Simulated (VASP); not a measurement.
Wanted: the native input for a VASP 6.6.1 run.

```yaml
Task: single point
Functional: r2SCAN
Potentials_or_basis: VASP PAW PBE potentials, release 64 (Sn_d, Cd, Mn_pv)
Cutoff: 520 eV
k_mesh: 6 × 6 × 6
Occupations: fermi-dirac, width 0.1 eV
Spin: no spin polarisation
Dipole_correction: no
Further_INCAR_settings: ALGO = Normal; EDIFF = 1e-06; NBANDS = 40
```

MnCd3Sn:

```xyz
5
Lattice="5.4560 0.0000 0.0000 0.0000 5.4560 0.0000 0.0000 0.0000 5.4560" Properties=species:S:1:pos:R:3 pbc="T T T"
Sn    2.7280    2.7280    2.7280
Cd    0.0000    2.7280    2.7280
Cd    2.7280    0.0000    2.7280
Cd    2.7280    2.7280    0.0000
Mn    0.0000    0.0000    0.0000
```

The input as run:

POSCAR

```
MnCd3Sn
1.0
    5.4559589900      0.0000000000      0.0000000000
    0.0000000000      5.4559589900      0.0000000000
    0.0000000000      0.0000000000      5.4559589900
Sn Cd Mn
1 3 1
Direct
    0.5000000000      0.5000000000      0.5000000000
    0.0000000000      0.5000000000      0.5000000000
    0.5000000000      0.0000000000      0.5000000000
    0.5000000000      0.5000000000      0.0000000000
    0.0000000000      0.0000000000      0.0000000000
```

INCAR.step1

```
ALGO     = Normal         # electronic algorithm
EDIFF    = 1E-4           # SCF threshold, eV
ENCUT    = 520            # plane-wave cutoff, eV
GGA      = PE             # functional
ISMEAR   = -5             # smearing method
LASPH    = T              # aspherical terms in the spheres
LCHARG   = F              # write CHGCAR
LMAXMIX  = 4              # l up to which the mixer works
LREAL    = F              # projectors in reciprocal space
LWAVE    = T              # write WAVECAR
NBANDS   = 40             # bands
NELM     = 100            # most SCF steps
PREC     = Accurate       # precision mode
SIGMA    = 0.1            # smearing width, eV
```

INCAR.step2

```
ALGO     = Normal         # electronic algorithm
EDIFF    = 1E-6           # SCF threshold, eV
ENCUT    = 520            # plane-wave cutoff, eV
ISIF     = 2              # what is computed and relaxed
ISMEAR   = -1             # smearing method
ISTART   = 1            
LASPH    = T              # aspherical terms in the spheres
LCHARG   = F              # write CHGCAR
LMAXMIX  = 4              # l up to which the mixer works
LMIXTAU  = T            
LORBIT   = 11             # projections on sites
LREAL    = F              # projectors in reciprocal space
LWAVE    = F              # write WAVECAR
METAGGA  = R2SCAN         # meta-GGA
NBANDS   = 40             # bands
NELM     = 100            # most SCF steps
PREC     = Accurate       # precision mode
SIGMA    = 0.1            # smearing width, eV
```

KPOINTS

```
k-points
0
Gamma
  6 6 6
```

Potentials or basis: VASP PAW PBE potentials, release 64 (Sn_d, Cd, Mn_pv).

Command:

```bash
$ cat potpaw_PBE.64/Sn_d/POTCAR potpaw_PBE.64/Cd/POTCAR potpaw_PBE.64/Mn_pv/POTCAR > POTCAR
$ cp INCAR.step1 INCAR
$ mpirun -np 1 vasp_std > vasp.out
$ cp INCAR.step2 INCAR
$ mpirun -np 1 vasp_std > vasp.out
```

It gave:

```json
{
  "Pressure": "-1.3 GPa",
  "Band gap on the k mesh": "zero (an odd number of electrons rules out a gap without spin polarisation)",
  "Valence electrons inside the program's atomic spheres": "Sn 12.49; Cd 10.30; Mn 11.36"
}
```

Caveat: the PAW data sets were made with another functional, which shifts forces and pressure a little; spin-orbit coupling is left out, which moves the levels of the heavy elements; the run has no spin polarisation.

It took 7.7 min on 1 thread of Intel(R) Xeon(R) Platinum 8488C (Sapphire Rapids), on a shared host, peak memory 0.36 GiB.
